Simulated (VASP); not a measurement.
CdI2: single point with PBE+D4

System: CdI2, a sheet with vacuum.

```
CELL_PARAMETERS angstrom
4.24056 0.00000 0.00000
-2.12028 3.67244 0.00000
0.00000 0.00000 30.72000
ATOMIC_POSITIONS crystal
I 0.33333 0.66667 0.22774
I 0.66667 0.33333 0.34062
Cd 0.00000 0.00000 0.28418
```

* Program: VASP 6.6.1
* Task: single point
* Functional: PBE
* Dispersion: D4
* Potentials or basis: VASP PAW PBE potentials, release 64 (I, Cd)
* Cutoff: 400 eV
* k mesh: 12 × 12 × 1
* Occupations: gaussian, width 0.03 eV
* Spin: no spin polarisation
* Dipole correction: yes
* Further INCAR settings: ALGO = Normal; EDIFF = 1e-06; NBANDS = 20; NELMDL = -8

```
Largest force              : 0.018 eV/Å
Band gap on the k mesh     : 2.44 eV (least direct gap 2.67 eV)
Dispersion energy per atom : -0.275 eV
```

Forces on the atoms (eV/Å):
```
I    0.000  0.000 -0.018
I    0.000  0.000  0.018
Cd   0.000  0.000  0.000
```

Levels at points of the mesh, in eV from the valence-band top:
| k point | band 9 | band 10 | band 11 | band 12 | band 13 | band 14 | band 15 | band 16 | band 17 | band 18 |
| --- | --- | --- | --- | --- | --- | --- | --- | --- | --- | --- |
| (0.00, 0.00, 0.00) | -0.90 | -0.28 | -0.28 | 0.00 | 0.00 | 2.88 | 4.55 | 5.88 | 5.95 | 6.33 |
| (0.50, 0.00, 0.00) | -2.88 | -1.54 | -1.31 | -0.50 | -0.23 | 2.44 | 5.09 | 6.21 | 6.28 | 6.93 |

Run time: 5.8 min on 1 thread of Intel Xeon 8259CL, on a shared host, peak memory 0.45 GiB.

Caveat: spin-orbit coupling is left out, which moves the levels of the heavy elements.
